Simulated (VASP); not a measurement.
# LiGa (Fd-3m) in VASP: vibrations by perturbation theory with LDA

Aim: the vibrations by perturbation theory of LiGa with LDA.

Program: VASP 6.6.1. These are calculated values, not measurements. Logs are shortened: lines on timing, memory, paths and dates and some standing lists are left out, and cuts for length are marked.

## (1) The cell of the first run

Symmetry: Fd-3m, No. 227, cubic system. The conventional cell has a = 5.875 Å, b = 5.875 Å, c = 5.875 Å, α = 90.00°, β = 90.00°, γ = 90.00°. Within 3.4 Å of Li (site symmetry -43m) lie 10 Ga at 2.54 to 2.94 Å and 4 Li at 2.54 Å. Within 3.4 Å of Ga (site symmetry -43m) lie 4 Ga at 2.54 Å and 10 Li at 2.54 to 2.94 Å.

## (2) Vibrations by perturbation theory, LDA

INCAR

```
PREC = Accurate
ENCUT = 1000
EDIFF = 1E-8
ISMEAR = -1
SIGMA = 0.15
LREAL = False
LASPH = True
NELM = 300
ALGO = All
ISIF = 2
LWAVE = False
LCHARG = True
NBANDS = 24
IBRION = 8
NSW = 1
GGA_COMPAT = False
ISEARCH = 1
KPAR = 4
```

KPOINTS

```
Automatic mesh
0
Gamma
  12 12 12
```

POSCAR

```
LiGa
1.0
    0.0000000000      2.9374093299      2.9374093299
    2.9374093299      0.0000000000      2.9374093299
    2.9374093299      2.9374093299      0.0000000000
Li Ga
2 2
Direct
    0.0000000000      0.0000000000      0.0000000000
    0.2500000000      0.2500000000      0.2500000000
    0.5000000000      0.5000000000      0.5000000000
    0.7500000000      0.7500000000      0.7500000000
```

Potentials or basis: VASP PAW LDA potentials, release 64 (Li_sv, Ga_d).

On the command line:

```console
cat potpaw_LDA.64/Li_sv/POTCAR potpaw_LDA.64/Ga_d/POTCAR > POTCAR
mpirun -np 4 vasp_std > vasp.out
```

OUTCAR:

```text
PREC = Accurate
   ENCUT = 1000
   EDIFF = 1E-8
   ISMEAR = -1
   LREAL = False
   LASPH = True
   NELM = 300
   ISIF = 2
   IBRION = 8
   NSW = 1

 ion  position               nearest neighbor table
   1  0.000  0.000  0.000-   4 2.54   4 2.54   4 2.54   2 2.54   4 2.54   2 2.54   2 2.54   2 2.54

   2  0.250  0.250  0.250-   1 2.54   1 2.54   1 2.54   1 2.54   3 2.54   3 2.54   3 2.54   3 2.54

   3  0.500  0.500  0.500-   2 2.54   2 2.54   2 2.54   2 2.54   4 2.54   4 2.54   4 2.54   4 2.54

   4  0.750  0.750  0.750-   3 2.54   3 2.54   3 2.54   1 2.54   3 2.54   1 2.54   1 2.54   1 2.54

  LATTYP: Found a face centered cubic cell.
 ALAT       =     5.8748186598

  Lattice vectors:

 A1 = (   0.0000000000,   2.9374093299,   2.9374093299)
 A2 = (   2.9374093299,   0.0000000000,   2.9374093299)
 A3 = (   2.9374093299,   2.9374093299,   0.0000000000)

Analysis of symmetry for initial positions (statically):
=====================================================================
 Subroutine PRICEL returns:
 Original cell was already a primitive cell.

 Routine SETGRP: Setting up the symmetry group for a
 face centered cubic supercell.

 Subroutine GETGRP returns: Found 48 space group operations
 (whereof 24 operations were pure point group operations)
 out of a pool of 48 trial point group operations.

The static configuration has the point symmetry T_d .
 The point group associated with its full space group is O_h .

Analysis of symmetry for dynamics (positions and initial velocities):
=====================================================================
 Subroutine PRICEL returns:
 Original cell was already a primitive cell.

 Routine SETGRP: Setting up the symmetry group for a
 face centered cubic supercell.

 Subroutine GETGRP returns: Found 48 space group operations
 (whereof 24 operations were pure point group operations)
 out of a pool of 48 trial point group operations.

The dynamic configuration has the point symmetry T_d .
 The point group associated with its full space group is O_h .

 Subroutine INISYM returns: Found 48 space group operations
 (whereof 24 operations are pure point group operations),
 and found     1 'primitive' translations

----------------------------------------------------------------------------------------

                                     Primitive cell

  volume of cell :      50.6901

  direct lattice vectors                    reciprocal lattice vectors
     0.000000000  2.937409330  2.937409330    -0.170218020  0.170218020  0.170218020
     2.937409330  0.000000000  2.937409330     0.170218020 -0.170218020  0.170218020
     2.937409330  2.937409330  0.000000000     0.170218020  0.170218020 -0.170218020

  length of vectors
     4.154124113  4.154124113  4.154124113     0.294826259  0.294826259  0.294826259

  position of ions in fractional coordinates (direct lattice)
     0.000000000  0.000000000  0.000000000
     0.250000000  0.250000000  0.250000000
     0.500000000  0.500000000  0.500000000
     0.750000000  0.750000000  0.750000000

  ion indices of the primitive-cell ions
   primitive index   ion index
                 1           1
                 2           2
                 3           3
                 4           4

[... 117 lines left out ...]
  free energy    TOTEN  =       -12.76121222 eV

  energy without entropy =      -12.72922396  energy(sigma->0) =      -12.74521809

 E-fermi :   6.7069     XC(G=0): -11.1012

 val. band max:        6.7005653650   @ k =  -0.1667   0.0833   0.0000
 cond. band min:       6.7076987970   @ k =   0.0833   0.0000   0.0000
 fundamental gap:      0.0071334320
 Fermi energy:         6.7069304030

 k-point     1 :       0.0000    0.0000    0.0000
  band No.  band energies     occupation
      1     -39.7493      2.00000
      2     -39.6515      2.00000
      3      -9.3373      2.00000
      4      -9.3373      2.00000
      5      -9.3373      2.00000
      6      -9.3075      2.00000
[... 637 lines left out ...]
     23      14.9652      0.00000
     24      18.1362      0.00000

 [... further k-points ...]

------------------------ aborting loop because EDIFF is reached ----------------------------------------

  FORCE on cell =-STRESS in cart. coord.  units (eV):
  Direction    XX          YY          ZZ          XY          YZ          ZX
  --------------------------------------------------------------------------------------
  -------------------------------------------------------------------------------------
  Total        1.9449147      1.9449147      1.9449147     -0.0000000     -0.0000000      0.0000000
  in kB       61.4734706     61.4734706     61.4734706     -0.0000000     -0.0000000      0.0000000
  external PRESSURE =      61.4734706 kB  Pullay stress =       0.0000000 kB

 VOLUME and BASIS-vectors are now :
 -----------------------------------------------------------------------------
  energy-cutoff  :     1000.00
  volume of cell :       50.69
      direct lattice vectors                 reciprocal lattice vectors
     0.000000000  2.937409330  2.937409330    -0.170218020  0.170218020  0.170218020
     2.937409330  0.000000000  2.937409330     0.170218020 -0.170218020  0.170218020
     2.937409330  2.937409330  0.000000000     0.170218020  0.170218020 -0.170218020

 POSITION                                       TOTAL-FORCE (eV/Angst)
 -----------------------------------------------------------------------------------
      0.00000      0.00000      0.00000        -0.000000     -0.000000     -0.000000
      1.46870      1.46870      1.46870         0.000000      0.000000      0.000000
      2.93741      2.93741      2.93741        -0.000000     -0.000000     -0.000000
      4.40611      4.40611      4.40611         0.000000      0.000000      0.000000
 -----------------------------------------------------------------------------------
    total drift:                               -0.000000     -0.000000      0.000000

  FREE ENERGIE OF THE ION-ELECTRON SYSTEM (eV)
  ---------------------------------------------------
  free  energy   TOTEN  =       -12.7612122153 eV

  energy  without entropy=      -12.7292246741  energy(sigma->0) =      -12.74521844

[... ionic steps 2 to 9 ...]

--------------------------------------- Ionic step       10  -------------------------------------------

 Free energy of the ion-electron system (eV)
  ---------------------------------------------------
  ---------------------------------------------------
  free energy    TOTEN  =        -0.16839525 eV

  energy without entropy =       -0.16839525

------------------------ aborting loop because EDIFF is reached ----------------------------------------

 INTERNAL STRAIN TENSOR  FOR ION    3  DIRECTION 1   (eV/Angst):
 -----------------------------------------------------------------------------
    -0.00654  0.00000  0.00000
     0.00000  0.00351 -0.33733
     0.00000 -0.33733  0.00351

 INTERNAL STRAIN TENSOR FOR ION    4 for displacements in x,y,z  (eV/Angst):
          X           Y           Z          XY          YZ          ZX
  --------------------------------------------------------------------------------
  x     0.00000    -0.00000    -0.00000     0.00000     0.33733     0.00000
  y    -0.00000     0.00000    -0.00000     0.00000     0.00000     0.33733
  z    -0.00000    -0.00000     0.00000     0.33733     0.00000     0.00000

 SECOND DERIVATIVES (NOT SYMMETRIZED)
 ------------------------------------
               1X          1Y          1Z          2X          2Y          2Z          3X          3Y          3Z          4X          4Y          4Z
  1X    -3.336779    0.000000    0.000000    1.190266    0.000000    0.000000    0.409018    0.000000    0.000000    1.737495    0.000000    0.000000
  1Y     0.000000   -3.336779    0.000000    0.000000    1.190266    0.000000    0.000000    0.409018    0.000000    0.000000    1.737495    0.000000
  1Z     0.000000    0.000000   -3.336779    0.000000    0.000000    1.190266    0.000000    0.000000    0.409018    0.000000    0.000000    1.737495
  2X     1.190266    0.000000    0.000000   -3.336779    0.000000    0.000000    1.737495    0.000000    0.000000    0.409018    0.000000    0.000000
  2Y     0.000000    1.190266    0.000000    0.000000   -3.336779    0.000000    0.000000    1.737495    0.000000    0.000000    0.409018    0.000000
  2Z     0.000000    0.000000    1.190266    0.000000    0.000000   -3.336779    0.000000    0.000000    1.737495    0.000000    0.000000    0.409018
  3X     0.380008   -0.000000    0.000000    1.716879    0.000000    0.000000   -6.974465    0.000000    0.000000    4.877579    0.000000    0.000000
  3Y    -0.000000    0.380008   -0.000000    0.000000    1.716879    0.000000    0.000000   -6.974465    0.000000    0.000000    4.877579    0.000000
  3Z     0.000000   -0.000000    0.380008    0.000000    0.000000    1.716879    0.000000    0.000000   -6.974465    0.000000    0.000000    4.877579
  4X     1.716879    0.000000    0.000000    0.380008   -0.000000    0.000000    4.877579    0.000000    0.000000   -6.974465    0.000000    0.000000
  4Y     0.000000    1.716879    0.000000   -0.000000    0.380008   -0.000000    0.000000    4.877579    0.000000    0.000000   -6.974465    0.000000
  4Z     0.000000    0.000000    1.716879    0.000000   -0.000000    0.380008    0.000000    0.000000    4.877579    0.000000    0.000000   -6.974465

 Eigenvectors and eigenvalues of the dynamical matrix
 ----------------------------------------------------

   1 f  =   12.636084 THz    79.394858 2PiTHz  421.494395 cm-1    52.258621 meV
             X         Y         Z           dx          dy          dz
      0.000000  0.000000  0.000000     0.695725    0.091153   -0.000000
      1.468705  1.468705  1.468705    -0.695725   -0.091153   -0.000000
      2.937409  2.937409  2.937409     0.086770    0.011369    0.000000
      4.406114  4.406114  4.406114    -0.086770   -0.011369    0.000000
[... 71 lines left out ...]
  12 f/i=    0.030258 THz     0.190115 2PiTHz    1.009289 cm-1     0.125136 meV
             X         Y         Z           dx          dy          dz
      0.000000  0.000000  0.000000    -0.072156    0.006456   -0.198677
      1.468705  1.468705  1.468705    -0.072156    0.006456   -0.198677
      2.937409  2.937409  2.937409    -0.230227    0.020598   -0.633917
      4.406114  4.406114  4.406114    -0.230227    0.020598   -0.633917

--------------------------------------------------------------------------------------------------------

 ELASTIC MODULI CONTR FROM IONIC RELAXATION (kBar)
 Direction    XX          YY          ZZ          XY          YZ          ZX
 --------------------------------------------------------------------------------
 XX          -0.0000      0.0000      0.0000      0.0000     -0.0000      0.0000
 YY           0.0000     -0.0000      0.0000      0.0000      0.0000      0.0000
 ZZ           0.0000      0.0000     -0.0000     -0.0000      0.0000      0.0000
 XY           0.0000      0.0000     -0.0000     -4.6879     -0.0000      0.0000
 YZ          -0.0000      0.0000      0.0000     -0.0000     -4.6879      0.0000
 ZX           0.0000      0.0000      0.0000      0.0000      0.0000     -4.6879
 --------------------------------------------------------------------------------
```

It took 11 min on 4 MPI ranks of Intel Xeon 6975P-C (Granite Rapids), shared host; peak memory 1.9 GiB.

Results:

* Highest phonon frequency at Γ: 421 cm⁻¹

Phonon frequencies in cm⁻¹ (negative: imaginary):
```
              q point                                   frequencies
(0.000, 0.000, 0.000)  -1 -1 -1 210 210 210 302 302 302 421 421 421
```

Caveat: the cell stands under pressure or tension, which shifts response properties.
